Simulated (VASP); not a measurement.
# AlCo (Pm-3m) in VASP: notebook, part 2 of 2

VASP 6.6.1.

## Step 4: Relaxation of cell and atoms, PBEsol

Contents of INCAR:

```
SYSTEM = AlCo
PREC = Accurate ; ENCUT = 600
EDIFF = 1E-7 ; ISMEAR = 0
SIGMA = 0.1 ; LREAL = .FALSE.
LASPH = .TRUE. ; NELM = 120
ALGO = Normal ; ISIF = 3
LWAVE = .FALSE. ; LCHARG = .FALSE.
GGA = PS ; IBRION = 2
NSW = 100 ; EDIFFG = -0.002
GGA_COMPAT = .FALSE. ; NELMIN = 4
```

Contents of KPOINTS:

```
Automatic mesh
0
G
  14 14 14
  0 0 0
```

Contents of POSCAR:

```
AlCo
1.0
    2.8194032100      0.0000000000      0.0000000000
    0.0000000000      2.8194032100      0.0000000000
    0.0000000000      0.0000000000      2.8194032100
Al Co
1 1
Direct
    0.0000000000      0.0000000000      0.0000000000
    0.5000000000      0.5000000000      0.5000000000
```

Potentials or basis: VASP PAW PBE potentials, release 64 (Al, Co).

The run is started by

```console
> cat potpaw_PBE.64/Al/POTCAR potpaw_PBE.64/Co/POTCAR > POTCAR
> mpirun -np 1 vasp_std > vasp.out
```

OUTCAR:

```text
SYSTEM = AlCo
   PREC = Accurate
   ENCUT = 600
   EDIFF = 1E-7
   ISMEAR = 0
   LREAL = .FALSE.
   LASPH = .TRUE.
   NELM = 120
   ISIF = 3
   GGA = PS
   IBRION = 2
   NSW = 100
   EDIFFG = -0.002
   NELMIN = 4

 ion  position               nearest neighbor table
   1  0.000  0.000  0.000-   2 2.44   2 2.44   2 2.44   2 2.44   2 2.44   2 2.44   2 2.44   2 2.44

   2  0.500  0.500  0.500-   1 2.44   1 2.44   1 2.44   1 2.44   1 2.44   1 2.44   1 2.44   1 2.44

  LATTYP: Found a simple cubic cell.
 ALAT       =     2.8194032100

  Lattice vectors:

 A1 = (   2.8194032100,   0.0000000000,   0.0000000000)
 A2 = (   0.0000000000,   2.8194032100,   0.0000000000)
 A3 = (   0.0000000000,   0.0000000000,   2.8194032100)

Analysis of symmetry for initial positions (statically):
=====================================================================
 Subroutine PRICEL returns:
 Original cell was already a primitive cell.

 Routine SETGRP: Setting up the symmetry group for a
 simple cubic supercell.

 Subroutine GETGRP returns: Found 48 space group operations
 (whereof 48 operations were pure point group operations)
 out of a pool of 48 trial point group operations.

The static configuration has the point symmetry O_h .

Analysis of symmetry for dynamics (positions and initial velocities):
=====================================================================
 Subroutine PRICEL returns:
 Original cell was already a primitive cell.

 Routine SETGRP: Setting up the symmetry group for a
 simple cubic supercell.

 Subroutine GETGRP returns: Found 48 space group operations
 (whereof 48 operations were pure point group operations)
 out of a pool of 48 trial point group operations.

The dynamic configuration has the point symmetry O_h .

 Subroutine INISYM returns: Found 48 space group operations
 (whereof 48 operations are pure point group operations),
 and found     1 'primitive' translations

[... 127 lines left out ...]
 Gauss-broadening in eV      SIGMA  =   0.10
  energy-cutoff  :      600.00
  volume of cell :       22.41
 maximum number of plane-waves:       768
 NGX is ok and might be reduce to    24
   NGX = 11   NGY = 11   NGZ = 11

--------------------------------------- Ionic step        1  -------------------------------------------

 number of electron      11.9999996 magnetization

 Free energy of the ion-electron system (eV)
  ---------------------------------------------------
  ext. energy  EPLUGINS =         0.00000000
  ---------------------------------------------------
  free energy    TOTEN  =       -13.08385749 eV

  energy without entropy =      -13.08059059  energy(sigma->0) =      -13.08222404

------------------------ aborting loop because EDIFF is reached ----------------------------------------

  FORCE on cell =-STRESS in cart. coord.  units (eV):
  Direction    XX          YY          ZZ          XY          YZ          ZX
  --------------------------------------------------------------------------------------
  -------------------------------------------------------------------------------------
  Total        0.0985918      0.0985918      0.0985918      0.0000000      0.0000000     -0.0000000
  in kB        7.0482226      7.0482226      7.0482226      0.0000000      0.0000000     -0.0000000
  external PRESSURE =       7.0482226 kB  Pullay stress =       0.0000000 kB
[... 95 lines left out ...]
--------------------------------------- Ionic step        4  -------------------------------------------

 number of electron      11.9999996 magnetization

 Free energy of the ion-electron system (eV)
  ---------------------------------------------------
  ext. energy  EPLUGINS =         0.00000000
  ---------------------------------------------------
  free energy    TOTEN  =       -13.08402939 eV

  energy without entropy =      -13.08074229  energy(sigma->0) =      -13.08238584

 E-fermi :  10.8421     XC(G=0): -12.5253

 val. band max:       10.8337744574   @ k =   0.5000   0.3571   0.0714
 cond. band min:      10.9115556945   @ k =   0.5000   0.2857   0.0000
 fundamental gap:      0.0777812371
 Fermi energy:        10.8421108077

 k-point     1 :       0.0000    0.0000    0.0000
  band No.  band energies     occupation
      1      -0.4291      2.00000
      2       7.7205      2.00000
      3       7.7205      2.00000
      4       9.9834      2.00000
      5       9.9834      2.00000
      6       9.9834      2.00000
      7      16.9424      0.00000
      8      16.9424      0.00000
      9      16.9424      0.00000
     10      19.7064      0.00000
[... 287 lines left out ...]
 k-point    24 :       0.3571    0.2143    0.0000
  band No.  band energies     occupation
      1       2.7275      2.00000
      2       6.6645      2.00000
      3       8.2034      2.00000
      4       8.9222      2.00000
      5       9.2932      2.00000
      6       9.7298      2.00000
      7      11.5224      0.00000
      8      15.4380      0.00000
      9      19.3703      0.00000
     10      20.8655      0.00000

 [... further k-points ...]
[... 5 lines left out ...]
  --------------------------------------------------------------------------------------
  -------------------------------------------------------------------------------------
  Total       -0.0024878     -0.0024878     -0.0024878     -0.0000000     -0.0000000      0.0000000
  in kB       -0.1771990     -0.1771990     -0.1771990     -0.0000000     -0.0000000      0.0000000
  external PRESSURE =      -0.1771990 kB  Pullay stress =       0.0000000 kB
[... 17 lines left out ...]
  FREE ENERGIE OF THE ION-ELECTRON SYSTEM (eV)
  ---------------------------------------------------
  free  energy   TOTEN  =       -13.0840293883 eV

  energy  without entropy=      -13.0807422947  energy(sigma->0) =      -13.08238584

 reached required accuracy - stopping structural energy minimisation
```

Run time: 2.9 min. Hardware: 1 thread of AMD EPYC 7R13, shared host; peak memory 0.15 GiB.

Results:

```yaml
Free_energy: -13.0840 eV
Relaxed_volume: 11.25 Å³/atom
Relaxed_cell: a = 2.823 Å, b = 2.823 Å, c = 2.823 Å, α = 90.00°, β = 90.00°, γ = 90.00°
Space_group_after_relaxing_to_0.1_Å: Pm-3m (No. 221)
Energy_gained_by_relaxing: 0.1 meV/atom
Ionic_steps: 4
Pressure_after_relaxing: 0.0 GPa
Band_gap_on_the_k_mesh: zero (bands 6 and 7 overlap by 2.63 eV)
```

Step by step:
```tsv
step	energy change (eV)	largest force (eV/Å)	pressure (GPa)	volume (Å³)
1	0.0000	0.0000	0.70	22.41
2	0.0000	0.0000	-0.68	22.57
3	-0.0002	0.0000	0.03	22.49
4	-0.0002	0.0000	-0.02	22.49
```

Final structure:
```yaml
crystal:
  lattice:
    - [2.82286, 0.00000, 0.00000]
    - [0.00000, 2.82286, 0.00000]
    - [0.00000, 0.00000, 2.82286]
  atoms:
    - { symbol: Al, position: [0.00000, 0.00000, 0.00000] }
    - { symbol: Co, position: [0.50000, 0.50000, 0.50000] }
```

Levels at points of the mesh, in eV from the Fermi level:
| k point | band 4 | band 5 | band 6 | band 7 | band 8 | band 9 |
| --- | --- | --- | --- | --- | --- | --- |
| (0.00, 0.00, 0.00) | -0.86 | -0.86 | -0.86 | 6.10 | 6.10 | 6.10 |
| (0.50, 0.00, 0.00) | -1.77 | -1.77 | -0.74 | 0.17 | 8.44 | 10.74 |
| (0.50, 0.50, 0.00) | -2.74 | -1.56 | -1.56 | -0.27 | 2.48 | 3.66 |
| (0.50, 0.50, 0.50) | -0.23 | -0.23 | 2.36 | 2.36 | 2.36 | 4.40 |

Caveat: the PAW data sets were made with another functional, which shifts forces and pressure a little; the run has no spin polarisation. Spin polarisation is off, so any magnetic state and its effect on volume and gap are missing.
